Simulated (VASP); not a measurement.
# Ru in VASP: single point with PBE

Aim: the single point of Ru with PBE.

All numbers are computed with VASP 6.6.1; they aren't measurements. Logs are shortened: lines on timing, memory, paths and dates and some standing lists are left out, and cuts for length are marked.

## (1) The cell of the first run

The cell holds a slab with vacuum, 4 atoms: a = 2.720 Å, b = 2.720 Å, c = 27.554 Å, α = 90.00°, β = 90.00°, γ = 120.00°.

## (2) Single point, PBE

INCAR reads:

```
PREC = Accurate
ENCUT = 400
EDIFF = 1E-6
ISMEAR = 1
SIGMA = 0.1
LREAL = False
LASPH = True
NELM = 120
ALGO = Normal
ISIF = 2
LWAVE = False
LCHARG = True
LDIPOL = True
IDIPOL = 3
DIPOL = 0.5 0.5 0.332
GGA = PE
LELF = True
LVHAR = True
LVACPOTAV = True
NBANDS = 36
GGA_COMPAT = False
NELMDL = -8
```

KPOINTS reads:

```
Automatic mesh
0
Gamma
  15 15 1
```

POSCAR reads:

```
Ru
1.0
    2.7197522748      0.0000000000      0.0000000000
   -1.3598761374      2.3553745620      0.0000000000
    0.0000000000      0.0000000000     27.5536407049
Ru
4
Direct
    0.3333333333      0.6666666667      0.2177570675
    0.6666666667      0.3333333333      0.2928204927
    0.3333333333      0.6666666667      0.3708429836
    0.6666666667      0.3333333333      0.4485695657
```

Potentials or basis: VASP PAW PBE potentials, release 64 (Ru_pv).

The run is started by

```sh
> cat potpaw_PBE.64/Ru_pv/POTCAR > POTCAR
> mpirun -np 1 vasp_std > vasp.out
```

OUTCAR:

```text
PREC = Accurate
   ENCUT = 400
   EDIFF = 1E-6
   ISMEAR = 1
   LREAL = False
   LASPH = True
   NELM = 120
   ISIF = 2
   GGA = PE
   NELMDL = -8

 ion  position               nearest neighbor table
   1  0.333  0.667  0.218-   2 2.60   2 2.60   2 2.60
   2  0.667  0.333  0.293-   1 2.60   1 2.60   1 2.60   3 2.66   3 2.66   3 2.66
   3  0.333  0.667  0.371-   4 2.66   4 2.66   4 2.66   2 2.66   2 2.66   2 2.66
   4  0.667  0.333  0.449-   3 2.66   3 2.66   3 2.66

  LATTYP: Found a hexagonal cell.
 ALAT       =     2.7197522748
 C/A-ratio  =    10.1309376447

  Lattice vectors:

 A1 = (   2.7197522748,   0.0000000000,   0.0000000000)
 A2 = (  -1.3598761374,   2.3553745620,   0.0000000000)
 A3 = (   0.0000000000,   0.0000000000,  27.5536407049)

Analysis of symmetry for initial positions (statically):
=====================================================================
 Subroutine PRICEL returns:
 Original cell was already a primitive cell.

 Routine SETGRP: Setting up the symmetry group for a
 hexagonal supercell.

 Subroutine GETGRP returns: Found  6 space group operations
 (whereof  6 operations were pure point group operations)
 out of a pool of 24 trial point group operations.

The static configuration has the point symmetry C_3v.

Analysis of symmetry for dynamics (positions and initial velocities):
=====================================================================
 Subroutine PRICEL returns:
 Original cell was already a primitive cell.

 Routine SETGRP: Setting up the symmetry group for a
 hexagonal supercell.

 Subroutine GETGRP returns: Found  6 space group operations
 (whereof  6 operations were pure point group operations)
 out of a pool of 24 trial point group operations.

The dynamic configuration has the point symmetry C_3v.

 Subroutine INISYM returns: Found  6 space group operations
 (whereof  6 operations are pure point group operations),
 and found     1 'primitive' translations

----------------------------------------------------------------------------------------

                                     Primitive cell

  volume of cell :     176.5096

  direct lattice vectors                    reciprocal lattice vectors
     2.719752275  0.000000000  0.000000000     0.367680545  0.212280462  0.000000000
    -1.359876137  2.355374562  0.000000000     0.000000000  0.424560924  0.000000000
     0.000000000  0.000000000 27.553640705     0.000000000  0.000000000  0.036292845

  length of vectors
     2.719752275  2.719752275 27.553640705     0.424560924  0.424560924  0.036292845

  position of ions in fractional coordinates (direct lattice)
     0.333333333  0.666666667  0.217757068
     0.666666667  0.333333333  0.292820493
     0.333333333  0.666666667  0.370842984
     0.666666667  0.333333333  0.448569566

  ion indices of the primitive-cell ions
   primitive index   ion index
                 1           1
                 2           2
                 3           3
                 4           4

----------------------------------------------------------------------------------------

 KPOINTS: Automatic mesh

Automatic generation of k-mesh.
 Grid dimensions read from file:
 generate k-points for:   15   15    1

 Generating k-lattice:

  Cartesian coordinates                     Fractional coordinates (reciprocal lattice)
     0.024512036  0.014152031  0.000000000     0.066666667  0.000000000  0.000000000
     0.000000000  0.028304062  0.000000000     0.000000000  0.066666667  0.000000000
     0.000000000  0.000000000  0.036292845     0.000000000  0.000000000  1.000000000

  Length of vectors
     0.028304062  0.028304062  0.036292845

  Shift w.r.t. Gamma in fractional coordinates (k-lattice)
     0.000000000  0.000000000  0.000000000

 Subroutine IBZKPT returns following result:
 ===========================================

 Found     27 irreducible k-points:

 Following reciprocal coordinates:
            Coordinates               Weight
  0.000000  0.000000  0.000000      1.000000
  0.066667  0.000000  0.000000      6.000000
  0.133333  0.000000  0.000000      6.000000
  0.200000 -0.000000  0.000000      6.000000
  0.266667  0.000000  0.000000      6.000000
  0.333333  0.000000  0.000000      6.000000
[... 16 lines left out ...]
  0.333333  0.200000  0.000000     12.000000
  0.400000  0.200000  0.000000      6.000000
 [... further k-points ...]
   k-points           NKPTS =     27   k-points in BZ     NKDIM =     27   number of bands    NBANDS=     36
   number of dos      NEDOS =    301   number of ions     NIONS =      4
   total plane-waves  NPLWV =  58320
   dimension x,y,z NGX =    18 NGY =   18 NGZ =  180
   dimension x,y,z NGXF=    36 NGYF=   36 NGZF=  360
   ions per type =               4
   NGX,Y,Z   is equivalent  to a cutoff of  11.00, 11.00, 10.86 a.u.
   NGXF,Y,Z  is equivalent  to a cutoff of  22.01, 22.01, 21.72 a.u.
 SYSTEM =  unknown system
   PREC   = accura    normal or accurate (medium, high low for compatibility)
   ISTART =      0    job   : 0-new  1-cont  2-samecut
   ICHARG =      2    charge: 1-file 2-atom 10-const
   ISPIN  =      1    spin polarized calculation?
   LNONCOLLINEAR =      F non collinear calculations
   LSORBIT =      F    spin-orbit coupling
   LASPH  =      T    aspherical Exc in radial PAW
   ENCUT  =  400.0 eV  29.40 Ry    5.42 a.u.   4.44  4.44 44.93*2*pi/ulx,y,z
   NELM   =    120;   NELMIN=  2; NELMDL= -8     # of ELM steps
   EDIFF  = 0.1E-05   stopping-criterion for ELM
   LREAL  =      F    real-space projection
   EDIFFG = 0.1E-04   stopping-criterion for IOM
   NSW    =      0    number of steps for IOM
   IBRION =     -1    ionic relax: 0-MD 1-quasi-New 2-CG
   NFREE  =      0    steps in history (QN), initial steepest desc. (CG)
   ISIF   =      2    stress and relaxation
   ISYM   =      2    0-nonsym 1-usesym 2-fastsym
   POTIM  = 0.5000    time-step for ionic-motion
   TEBEG  =    0.0;   TEEND  =   0.0 temperature during run
   PSTRESS=    0.0 pullay stress
   NELECT =      56.0000    total number of electrons
   NUPDOWN=      -1.0000    fix difference up-down
   EMIN   =  10.00;   EMAX   =-10.00  energy-range for DOS
   EFERMI =   0.00;   METHOD = LEGACY
   ISMEAR =     1;   SIGMA  =   0.10  broadening in eV -4-tet -1-fermi 0-gaus
   EFERMI_NEDOS =   21; number of points for ismear=-14 and -15
   IALGO  =     38    algorithm
   IMIX   =      4    mixing-type and parameters
     AMIX     =   0.40;   BMIX     =  1.00
     AMIX_MAG =   1.60;   BMIX_MAG =  1.00
  volume/ion in A,a.u.               =      44.13       297.79
  Fermi-wavevector in a.u.,A,eV,Ry     =   1.116558  2.109989 16.962416  1.246702
  Thomas-Fermi vector in A             =   2.253173
   LORBIT       =      0    0 simple, 1 ext, 2 COOP (PROOUT), +10 PAW based schemes
   GGA     = PE    functional components
   LHFCALC =     F    Hartree Fock is set to
   AEXX    =    0.0000 exact exchange contribution
   IVDW    =     0    specifies the selected vdW correction
   LEPSILON=     F    determine dielectric tensor
   LRPA    =     F    only Hartree local field effects (RPA)
 non-spin polarized calculation
 Methfessel and Paxton  Order N= 1 SIGMA  =   0.10
  energy-cutoff  :      400.00
  volume of cell :      176.51
 maximum number of plane-waves:      3287
 NGX is ok and might be reduce to    18

 dipolmoment           0.000000      0.000000     -0.001042 electrons x Angstroem

 number of electron      55.9999943 magnetization

 dipolmoment           0.000000      0.000000      0.002004 electrons x Angstroem

 Free energy of the ion-electron system (eV)
  ---------------------------------------------------
  ext. energy  EPLUGINS =         0.00000000
  ---------------------------------------------------
  free energy    TOTEN  =       -34.77996928 eV

  energy without entropy =      -34.77540851  energy(sigma->0) =      -34.77844902

 E-fermi :   0.5285     XC(G=0):  -5.1346

 val. band max:        0.5238650592   @ k =   0.4000   0.1333   0.0000
 cond. band min:       0.5299277353   @ k =   0.1333   0.1333   0.0000
 fundamental gap:      0.0060626761
 Fermi energy:         0.5285073961

 k-point     1 :       0.0000    0.0000    0.0000
  band No.  band energies     occupation
      1     -43.0763      2.00000
      2     -42.6388      2.00000
      3     -42.3090      2.00000
      4     -42.3090      2.00000
      5     -42.2023      2.00000
      6     -42.2023      2.00000
[... 28 lines left out ...]
     35       1.6786     -0.00000
     36       1.6786     -0.00000

 k-point     2 :       0.0667    0.0000    0.0000
  band No.  band energies     occupation
      1     -43.0653      2.00000
      2     -42.6409      2.00000
      3     -42.3354      2.00000
      4     -42.3179      2.00000
      5     -42.2482      2.00000
      6     -42.2088      2.00000
[... 28 lines left out ...]
     35       1.7218     -0.00000
     36       1.9886     -0.00000

 k-point     3 :       0.1333    0.0000    0.0000
  band No.  band energies     occupation
      1     -43.0344      2.00000
      2     -42.6557      2.00000
      3     -42.4056      2.00000
      4     -42.3431      2.00000
      5     -42.3428      2.00000
      6     -42.2274      2.00000
[... 28 lines left out ...]
     35       1.8235     -0.00000
     36       2.8047      0.00000
[... 742 lines left out ...]
 k-point    23 :       0.3333    0.2000    0.0000
  band No.  band energies     occupation
      1     -42.9945      2.00000
      2     -42.9368      2.00000
      3     -42.7402      2.00000
      4     -42.6408      2.00000
      5     -42.5566      2.00000
      6     -42.5202      2.00000
[... 28 lines left out ...]
     35       6.4079      0.00000
     36       7.6456      0.00000

 k-point    24 :       0.4000    0.2000    0.0000
  band No.  band energies     occupation
      1     -43.0096      2.00000
      2     -42.9438      2.00000
      3     -42.7335      2.00000
      4     -42.6643      2.00000
      5     -42.5613      2.00000
      6     -42.5338      2.00000
[... 28 lines left out ...]
     35       7.0961      0.00000
     36       7.1888      0.00000

 [... further k-points ...]

------------------------ aborting loop because EDIFF is reached ----------------------------------------

  FORCE on cell =-STRESS in cart. coord.  units (eV):
  Direction    XX          YY          ZZ          XY          YZ          ZX
  --------------------------------------------------------------------------------------
  -------------------------------------------------------------------------------------
  Total       -3.5166123     -3.5166123     -1.4224713      0.0000000      0.0000000     -0.0000000
  in kB      -31.9202847    -31.9202847    -12.9117699      0.0000000      0.0000000     -0.0000000
  external PRESSURE =     -25.5841131 kB  Pullay stress =       0.0000000 kB

 VOLUME and BASIS-vectors are now :
 -----------------------------------------------------------------------------
  energy-cutoff  :      400.00
  volume of cell :      176.51
      direct lattice vectors                 reciprocal lattice vectors
     2.719752275  0.000000000  0.000000000     0.367680545  0.212280462  0.000000000
    -1.359876137  2.355374562  0.000000000     0.000000000  0.424560924  0.000000000
     0.000000000  0.000000000 27.553640705     0.000000000  0.000000000  0.036292845

 POSITION                                       TOTAL-FORCE (eV/Angst)
 -----------------------------------------------------------------------------------
     -0.00000      1.57025      6.00000        -0.000000     -0.000000     -0.084020
      1.35988      0.78512      8.06827         0.000000      0.000000      0.108225
     -0.00000      1.57025     10.21807        -0.000000      0.000000      0.523532
      1.35988      0.78512     12.35972         0.000000     -0.000000     -0.547737
 -----------------------------------------------------------------------------------
    total drift:                                0.000000      0.000000     -0.001300

  FREE ENERGIE OF THE ION-ELECTRON SYSTEM (eV)
  ---------------------------------------------------
  free  energy   TOTEN  =       -34.7799692778 eV

  energy  without entropy=      -34.7754085140  energy(sigma->0) =      -34.77844902

 vacuum level on the upper side and lower side of the slab         5.579         5.522
```

Wall time 3.6 min (1 thread of Intel Xeon (Emerald Rapids), shared host); peak memory 0.27 GiB.

What came out:

```
Free energy            : -34.7800 eV
Largest force          : 0.548 eV/Å
Band gap on the k mesh : zero (bands 28 and 29 overlap by 2.28 eV)
```

Forces in eV/Å, atoms in the order of the input:
```
Ru   0.000  0.000 -0.084
Ru   0.000  0.000  0.108
Ru   0.000  0.000  0.524
Ru   0.000  0.000 -0.548
```
